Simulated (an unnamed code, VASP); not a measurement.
## ZnOs2: VASP beside the unnamed code

INCAR

```
SYSTEM = ZnOs2
PREC     = Accurate       ! precision mode
ENCUT    = 600            ! plane-wave cutoff, eV
EDIFF    = 1E-6           ! SCF threshold, eV
ISMEAR   = 0              ! smearing method
SIGMA    = 0.1            ! smearing width, eV
LREAL    = .FALSE.        ! projectors in reciprocal space
LASPH    = .TRUE.         ! aspherical terms in the spheres
NELM     = 100            ! most SCF steps
ALGO     = Normal         ! electronic algorithm
ISIF     = 3              ! what is computed and relaxed
LWAVE    = .FALSE.        ! write WAVECAR
LCHARG   = .FALSE.        ! write CHGCAR
GGA      = PE             ! functional
IBRION   = 2              ! ionic algorithm
NSW      = 90             ! ionic steps
EDIFFG   = -0.04          ! ionic threshold
```

KPOINTS

```
Automatic mesh
0
G
  4 4 4
  0 0 0
```

POSCAR

```
ZnOs2
1.0
    0.0000000000      3.4497285459      3.4497285459
    3.4497285459      0.0000000000      3.4497285459
    3.4497285459      3.4497285459      0.0000000000
Zn Os
2 4
Direct
    0.0000000000      0.0000000000      0.0000000000
    0.2500000000      0.2500000000      0.2500000000
    0.6250000000      0.6250000000      0.6250000000
    0.1250000000      0.6250000000      0.6250000000
    0.6250000000      0.6250000000      0.1250000000
    0.6250000000      0.1250000000      0.6250000000
```

Input for the unnamed code:

```yaml
crystal:
  lattice:
    - [0.0, 3.4497285459, 3.4497285459]
    - [3.4497285459, 0.0, 3.4497285459]
    - [3.4497285459, 3.4497285459, 0.0]
  atoms:
    - { symbol: Zn, position: [0.0, 0.0, 0.0] }
    - { symbol: Zn, position: [0.25, 0.25, 0.25] }
    - { symbol: Os, position: [0.625, 0.625, 0.625] }
    - { symbol: Os, position: [0.125, 0.625, 0.625] }
    - { symbol: Os, position: [0.625, 0.625, 0.125] }
    - { symbol: Os, position: [0.625, 0.125, 0.625] }
basis:
  ecutwfc: 420
kpoints:
  mp_grid: { grid: [4, 4, 4] }
hamiltonian:
  xc: pbe
scf:
  occupations: { method: gaussian, width: 0.1 }
  lower_state_search: "off"
output:
  forces: true
  stress: true
  eigenvalues: true
relax:
  adjacent_minimum: "off"
  f_tol: 0.04
  max_steps: 70
  cell: { stress_tol: 0.4 }
```

Alike in both runs: task relaxation of cell and atoms; functional PBE; k mesh 4 × 4 × 4; occupations gaussian, width 0.1 eV; no spin polarisation.

|  | VASP | unnamed code |
| --- | --- | --- |
| version | VASP 6.6.1 | unnamed code |
| potentials or method | VASP PAW PBE potentials, release 64 (Zn, Os) | scalar-relativistic, plane waves, PAW |
| plane-wave cutoff (eV) | 600 | 420 |
| valence electrons in the cell | 56 | 88 |

```tsv
	VASP	unnamed code	unnamed code less VASP
gap on the k mesh at the Fermi level, each at its own relaxed structure (eV)	none	none	-
relaxed volume (Å³/atom)	16.06	16.06	-0.002
relaxed length of the cell vector where the two differ most in proportion (Å)	5.146	5.146	-0.0002
```

A gap of «none» marks a metal or a gap that the smearing closes. VASP's potentials hold 56 valence electrons a cell and the unnamed code's 88, so a difference there can come from the potentials and not from the codes.

The k mesh is coarse, so the values compare programs but aren't converged. Spin-orbit coupling is off throughout. Noted on VASP's run: the volume moved by over 15 %.

How long it took:

- unnamed code: 6.8 s of wall time on 1 thread of an Intel Xeon 6975P-C (Granite Rapids), started by `dft run input.yaml --threads 1 --pin off --max-ram 2560MiB --backend cpu --events-out ev --progress --plain --runs-dir out`.

Each run was timed once on a host shared with other jobs, which can slow it. The unnamed code's time covers its whole relaxation, of 5 steps. The unnamed code was a development build. These times show the scale of the cost.
